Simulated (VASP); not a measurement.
# InAs in VASP: single point with PBEsol

Aim: the single point of InAs with PBEsol.

All numbers are computed with VASP 6.6.1; they aren't measurements. Logs are shortened: lines on timing, memory, paths and dates and some standing lists are left out, and cuts for length are marked.

### Step 1. The cell of the first run

The cell holds a slab with vacuum, 8 atoms: a = 4.304 Å, b = 6.087 Å, c = 23.457 Å, α = 90.00°, β = 90.00°, γ = 90.00°.

### Step 2. Single point, PBEsol

The input, INCAR:

```
PREC     = Accurate       # precision mode
ENCUT    = 520            # plane-wave cutoff, eV
EDIFF    = 1E-7           # SCF threshold, eV
ISMEAR   = 0              # smearing method
SIGMA    = 0.1            # smearing width, eV
LREAL    = False          # projectors in reciprocal space
LASPH    = True           # aspherical terms in the spheres
NELM     = 100            # most SCF steps
ALGO     = Normal         # electronic algorithm
ISIF     = 2              # what is computed and relaxed
LWAVE    = False          # write WAVECAR
LCHARG   = False          # write CHGCAR
LDIPOL   = True         
IDIPOL   = 3            
DIPOL    = 0.5 0.5 0.500
GGA      = PS             # functional
NBANDS   = 46             # bands
```

The input, KPOINTS:

```
regular mesh
0
Gamma
  7 5 1
```

The input, POSCAR:

```
InAs
1.0
    4.3044884351      0.0000000000      0.0000000000
    0.0000000000      6.0874659240      0.0000000000
    0.0000000000      0.0000000000     23.4567326526
In As
4 4
Direct
    0.5000000000      0.5000000000      0.3623693089
    0.0000000000      0.0000000000      0.4541231030
    0.5000000000      0.5069416511      0.5509561819
    0.0000000000     -0.0614638730      0.6184202394
    0.0000000000      0.2500000000      0.3623693089
    0.5000000000      0.7500000000      0.4541231030
    0.0000000000      0.2589646917      0.5456137644
    0.5000000000      0.7253852663      0.6482941117
```

Potentials or basis: VASP PAW PBE potentials, release 64 (In_d, As).

Started as:

```bash
$ cat potpaw_PBE.64/In_d/POTCAR potpaw_PBE.64/As/POTCAR > POTCAR
$ mpirun -np 1 vasp_std > vasp.out
```

OUTCAR:

```text
PREC = Accurate
   ENCUT = 520
   EDIFF = 1E-7
   ISMEAR = 0
   LREAL = False
   LASPH = True
   NELM = 100
   ISIF = 2
   GGA = PS

 ion  position               nearest neighbor table
   1  0.500  0.500  0.362-   5 2.64   5 2.64   6 2.64
   2  0.000  0.000  0.454-   6 2.64   6 2.64   5 2.64   7 2.66   4 3.87
   3  0.500  0.507  0.551-   7 2.63   7 2.63   8 2.64   6 2.71   4 3.75   4 3.75
   4  0.000  0.939  0.618-   7 2.59   8 2.61   8 2.61   3 3.75   3 3.75   2 3.87
   5  0.000  0.250  0.362-   1 2.64   1 2.64   2 2.64
   6  0.500  0.750  0.454-   2 2.64   2 2.64   1 2.64   3 2.71
   7  0.000  0.259  0.546-   4 2.59   3 2.63   3 2.63   2 2.66
   8  0.500  0.725  0.648-   4 2.61   4 2.61   3 2.64

  LATTYP: Found a simple orthorhombic cell.
 ALAT       =     4.3044884351
 B/A-ratio  =     1.4142135624
 C/A-ratio  =     5.4493659366

  Lattice vectors:

 A1 = (   4.3044884351,   0.0000000000,   0.0000000000)
 A2 = (   0.0000000000,   6.0874659240,   0.0000000000)
 A3 = (   0.0000000000,   0.0000000000,  23.4567326526)

Analysis of symmetry for initial positions (statically):
=====================================================================
 Subroutine PRICEL returns:
 Original cell was already a primitive cell.

 Routine SETGRP: Setting up the symmetry group for a
 simple orthorhombic supercell.

 Subroutine GETGRP returns: Found  2 space group operations
 (whereof  2 operations were pure point group operations)
 out of a pool of  8 trial point group operations.

The static configuration has the point symmetry C_1h.

Analysis of symmetry for dynamics (positions and initial velocities):
=====================================================================
 Subroutine PRICEL returns:
 Original cell was already a primitive cell.

 Routine SETGRP: Setting up the symmetry group for a
 simple orthorhombic supercell.

 Subroutine GETGRP returns: Found  2 space group operations
 (whereof  2 operations were pure point group operations)
 out of a pool of  8 trial point group operations.

The dynamic configuration has the point symmetry C_1h.

 Subroutine INISYM returns: Found  2 space group operations
 (whereof  2 operations are pure point group operations),
 and found     1 'primitive' translations

----------------------------------------------------------------------------------------

                                     Primitive cell

  volume of cell :     614.6468

  direct lattice vectors                    reciprocal lattice vectors
     4.304488435  0.000000000  0.000000000     0.232315643  0.000000000  0.000000000
     0.000000000  6.087465924  0.000000000     0.000000000  0.164271967  0.000000000
     0.000000000  0.000000000 23.456732653     0.000000000  0.000000000  0.042631683

  length of vectors
     4.304488435  6.087465924 23.456732653     0.232315643  0.164271967  0.042631683

  position of ions in fractional coordinates (direct lattice)
     0.500000000  0.500000000  0.362369309
     0.000000000  0.000000000  0.454123103
     0.500000000  0.506941651  0.550956182
     0.000000000  0.938536127  0.618420239
     0.000000000  0.250000000  0.362369309
     0.500000000  0.750000000  0.454123103
     0.000000000  0.258964692  0.545613764
     0.500000000  0.725385266  0.648294112

  ion indices of the primitive-cell ions
   primitive index   ion index
                 1           1
                 2           2
                 3           3
                 4           4
                 5           5
                 6           6
                 7           7
                 8           8

----------------------------------------------------------------------------------------

 KPOINTS: regular mesh

Automatic generation of k-mesh.
 Grid dimensions read from file:
 generate k-points for:    7    5    1

 Generating k-lattice:

  Cartesian coordinates                     Fractional coordinates (reciprocal lattice)
     0.033187949  0.000000000  0.000000000     0.142857143  0.000000000  0.000000000
     0.000000000  0.032854393  0.000000000     0.000000000  0.200000000  0.000000000
     0.000000000  0.000000000  0.042631683     0.000000000  0.000000000  1.000000000

  Length of vectors
     0.033187949  0.032854393  0.042631683

  Shift w.r.t. Gamma in fractional coordinates (k-lattice)
     0.000000000  0.000000000  0.000000000

 Subroutine IBZKPT returns following result:
 ===========================================

 Found     12 irreducible k-points:

 Following reciprocal coordinates:
            Coordinates               Weight
  0.000000  0.000000  0.000000      1.000000
  0.142857  0.000000  0.000000      2.000000
  0.285714  0.000000  0.000000      2.000000
  0.428571  0.000000  0.000000      2.000000
  0.000000  0.200000  0.000000      2.000000
  0.142857  0.200000  0.000000      4.000000
  0.285714  0.200000  0.000000      4.000000
  0.428571  0.200000  0.000000      4.000000
  0.000000  0.400000  0.000000      2.000000
  0.142857  0.400000  0.000000      4.000000
  0.285714  0.400000  0.000000      4.000000
  0.428571  0.400000  0.000000      4.000000
   k-points           NKPTS =     12   k-points in BZ     NKDIM =     12   number of bands    NBANDS=     46
   number of dos      NEDOS =    301   number of ions     NIONS =      8
   total plane-waves  NPLWV = 276480
   dimension x,y,z NGX =    32 NGY =   48 NGZ =  180
   dimension x,y,z NGXF=    64 NGYF=   96 NGZF=  360
   ions per type =               4   4
   NGX,Y,Z   is equivalent  to a cutoff of  12.36, 13.11, 12.76 a.u.
   NGXF,Y,Z  is equivalent  to a cutoff of  24.72, 26.22, 25.51 a.u.
 SYSTEM =  unknown system
   PREC   = accura    normal or accurate (medium, high low for compatibility)
   ISTART =      0    job   : 0-new  1-cont  2-samecut
   ICHARG =      2    charge: 1-file 2-atom 10-const
   ISPIN  =      1    spin polarized calculation?
   LNONCOLLINEAR =      F non collinear calculations
   LSORBIT =      F    spin-orbit coupling
   LASPH  =      T    aspherical Exc in radial PAW
   ENCUT  =  520.0 eV  38.22 Ry    6.18 a.u.   8.00 11.32 43.61*2*pi/ulx,y,z
   NELM   =    100;   NELMIN=  2; NELMDL= -5     # of ELM steps
   EDIFF  = 0.1E-06   stopping-criterion for ELM
   LREAL  =      F    real-space projection
   EDIFFG = 0.1E-05   stopping-criterion for IOM
   NSW    =      0    number of steps for IOM
   IBRION =     -1    ionic relax: 0-MD 1-quasi-New 2-CG
   NFREE  =      0    steps in history (QN), initial steepest desc. (CG)
   ISIF   =      2    stress and relaxation
   ISYM   =      2    0-nonsym 1-usesym 2-fastsym
   POTIM  = 0.5000    time-step for ionic-motion
   TEBEG  =    0.0;   TEEND  =   0.0 temperature during run
   PSTRESS=    0.0 pullay stress
   NELECT =      72.0000    total number of electrons
   NUPDOWN=      -1.0000    fix difference up-down
   EMIN   =  10.00;   EMAX   =-10.00  energy-range for DOS
   EFERMI =   0.00;   METHOD = LEGACY
   ISMEAR =     0;   SIGMA  =   0.10  broadening in eV -4-tet -1-fermi 0-gaus
   EFERMI_NEDOS =   21; number of points for ismear=-14 and -15
   IALGO  =     38    algorithm
   IMIX   =      4    mixing-type and parameters
     AMIX     =   0.40;   BMIX     =  1.00
     AMIX_MAG =   1.60;   BMIX_MAG =  1.00
  volume/ion in A,a.u.               =      76.83       518.48
  Fermi-wavevector in a.u.,A,eV,Ry     =   0.801021  1.513710  8.729965  0.641634
  Thomas-Fermi vector in A             =   1.908428
   LORBIT       =      0    0 simple, 1 ext, 2 COOP (PROOUT), +10 PAW based schemes
   GGA     = PS    functional components
   LHFCALC =     F    Hartree Fock is set to
   AEXX    =    0.0000 exact exchange contribution
   IVDW    =     0    specifies the selected vdW correction
   LEPSILON=     F    determine dielectric tensor
   LRPA    =     F    only Hartree local field effects (RPA)
 non-spin polarized calculation
 Gauss-broadening in eV      SIGMA  =   0.10
  energy-cutoff  :      520.00
  volume of cell :      614.65
 maximum number of plane-waves:     16624
   NGX = 17   NGY = 23   NGZ = 87

 number of electron      72.0000020 magnetization

 dipolmoment           0.000000      0.000000      0.021164 electrons x Angstroem

 Free energy of the ion-electron system (eV)
  ---------------------------------------------------
  ext. energy  EPLUGINS =         0.00000000
  ---------------------------------------------------
  free energy    TOTEN  =       -31.53834246 eV

  energy without entropy =      -31.53833635  energy(sigma->0) =      -31.53833940

 E-fermi :  -1.2644     XC(G=0):  -3.9478

 val. band max:       -1.5159430904   @ k =   0.0000   0.0000   0.0000
 cond. band min:      -1.0138391259   @ k =   0.0000   0.0000   0.0000
 fundamental gap:      0.5021039646
 Fermi energy:        -1.2644004943

 k-point     1 :       0.0000    0.0000    0.0000
  band No.  band energies     occupation
      1     -15.9611      2.00000
      2     -15.9263      2.00000
      3     -15.8952      2.00000
      4     -15.8755      2.00000
      5     -15.8290      2.00000
      6     -15.8119      2.00000
[... 38 lines left out ...]
     45       2.8001      0.00000
     46       2.8136      0.00000

 k-point     2 :       0.1429    0.0000    0.0000
  band No.  band energies     occupation
      1     -15.9619      2.00000
      2     -15.9223      2.00000
      3     -15.8984      2.00000
      4     -15.8750      2.00000
      5     -15.8299      2.00000
      6     -15.8215      2.00000
[... 38 lines left out ...]
     45       2.5761      0.00000
     46       2.9445      0.00000

 k-point     3 :       0.2857    0.0000    0.0000
  band No.  band energies     occupation
      1     -15.9703      2.00000
      2     -15.9118      2.00000
      3     -15.9075      2.00000
      4     -15.8795      2.00000
      5     -15.8441      2.00000
      6     -15.8358      2.00000
[... 430 lines left out ...]
     45       3.2879      0.00000
     46       3.6197      0.00000

 k-point    12 :       0.4286    0.4000    0.0000
  band No.  band energies     occupation
      1     -15.9558      2.00000
      2     -15.9103      2.00000
      3     -15.8983      2.00000
      4     -15.8906      2.00000
      5     -15.8501      2.00000
      6     -15.8384      2.00000
[... 38 lines left out ...]
     45       3.4243      0.00000
     46       3.5959      0.00000

------------------------ aborting loop because EDIFF is reached ----------------------------------------

 vacuum level on the upper side and lower side of the slab       (xc-potential included)         0.004        -0.116

  FORCE on cell =-STRESS in cart. coord.  units (eV):
  Direction    XX          YY          ZZ          XY          YZ          ZX
  --------------------------------------------------------------------------------------
  -------------------------------------------------------------------------------------
  Total       -1.6787728     -1.3733083      0.1867972      0.0000000      1.4465849      0.0000000
  in kB       -4.3759959     -3.5797528      0.4869174      0.0000000      3.7707601      0.0000000
  external PRESSURE =      -2.4896104 kB  Pullay stress =       0.0000000 kB

 VOLUME and BASIS-vectors are now :
 -----------------------------------------------------------------------------
  energy-cutoff  :      520.00
  volume of cell :      614.65
      direct lattice vectors                 reciprocal lattice vectors
     4.304488435  0.000000000  0.000000000     0.232315643  0.000000000  0.000000000
     0.000000000  6.087465924  0.000000000     0.000000000  0.164271967  0.000000000
     0.000000000  0.000000000 23.456732653     0.000000000  0.000000000  0.042631683

 POSITION                                       TOTAL-FORCE (eV/Angst)
 -----------------------------------------------------------------------------------
      2.15224      3.04373      8.50000         0.000000     -0.863083      1.069802
      0.00000      0.00000     10.65224         0.000000      0.359601      0.121950
      2.15224      3.08599     12.92363         0.000000     -0.018002     -0.011297
      0.00000      5.71331     14.50612         0.000000      0.016720     -0.001705
      0.00000      1.52187      8.50000         0.000000      0.177311     -1.120011
      2.15224      4.56560     10.65224         0.000000      0.339512     -0.101323
      0.00000      1.57644     12.79832         0.000000     -0.000762      0.012647
      2.15224      4.41576     15.20686         0.000000     -0.011297      0.029936
 -----------------------------------------------------------------------------------
    total drift:                                0.000000      0.000721     -0.000124

  FREE ENERGIE OF THE ION-ELECTRON SYSTEM (eV)
  ---------------------------------------------------
  free  energy   TOTEN  =       -31.5383424578 eV

  energy  without entropy=      -31.5383363486  energy(sigma->0) =      -31.53833940

 vacuum level on the upper side and lower side of the slab         3.289         3.169
```

It took 9.8 min on 1 thread of Intel Xeon Platinum 8375C at 2.90GHz (Ice Lake), shared host; peak memory 0.71 GiB.

Results:

| Quantity | Value |
| --- | --- |
| Free energy | -31.5383 eV |
| Largest force | 1.375 eV/Å |
| Band gap on the k mesh | 0.50 eV |

Forces in eV/Å, atoms in the order of the input:
```
In   0.000 -0.863  1.070
In   0.000  0.360  0.122
In   0.000 -0.018 -0.011
In   0.000  0.017 -0.002
As   0.000  0.177 -1.120
As   0.000  0.340 -0.101
As   0.000 -0.001  0.013
As   0.000 -0.011  0.030
```

Caveat: semilocal functionals underestimate gaps, and a narrow one can read as zero; the PAW data sets were made with another functional, which shifts forces and pressure a little; spin-orbit coupling is left out, which moves the levels of the heavy elements.
